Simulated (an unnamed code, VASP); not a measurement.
# MoS2: VASP beside the unnamed code

INCAR

```
  PREC = Accurate
  ENCUT = 520
  EDIFF = 1E-6
  ISMEAR = 1
  SIGMA = 0.1
  LREAL = F
  LASPH = T
  NELM = 100
  ALGO = Normal
  ISIF = 2
  LWAVE = F
  LCHARG = F
  GGA = PE
  NBANDS = 20
```

The input KPOINTS:

```
regular mesh
0
Gamma
  11 11 11
```

File POSCAR:

```
MoS2
1.0
    1.6076038203      0.9281500657      6.2574452501
   -1.6076038203      0.9281500657      6.2574452501
    0.0000000000     -1.8563011488      6.2574452501
Mo S
1 2
Direct
    0.0000000000      0.0000000000      0.0000000000
    0.2500000000      0.2500000000      0.2500000000
    0.4170000000      0.4170000000      0.4170000000
```

Input for the unnamed code:

```yaml
crystal:
  lattice:
    - [1.6076038203419454, 0.9281500656744222, 6.257445250065167]
    - [-1.6076038203419454, 0.9281500656744222, 6.257445250065167]
    - [0.0, -1.8563011488196166, 6.257445250065167]
  atoms:
    - { symbol: Mo, position: [0.0, 0.0, 0.0] }
    - { symbol: S, position: [0.25, 0.25, 0.25] }
    - { symbol: S, position: [0.417, 0.417, 0.417] }
basis:
  ecutwfc: 500.0
kpoints:
  mp_grid:
    grid: [11, 11, 11]
hamiltonian:
  xc: pbe
scf:
  occupations:
    method: cold
    width: 0.1
output:
  stress: true
```

Alike in both runs: task single point; functional PBE; k mesh 11 × 11 × 11; no spin polarisation.

|  | VASP | unnamed code |
| --- | --- | --- |
| version | VASP 6.6.1 | unnamed code |
| potentials or method | VASP PAW PBE potentials, release 64 (Mo_sv, S), cutoff 520 eV | plane waves, PAW |
| occupations | methfessel-paxton of order 1, width 0.1 eV | cold, width 0.1 eV |
| valence electrons in the cell | 26 | 26 |

|  | VASP | unnamed code | unnamed code less VASP |
| --- | --- | --- | --- |
| pressure (GPa) | -2.4 | -2.3 | +0.10 |
| traceless stress, the component that is largest in VASP (GPa) | 0.98 | 1.01 | +0.033 |
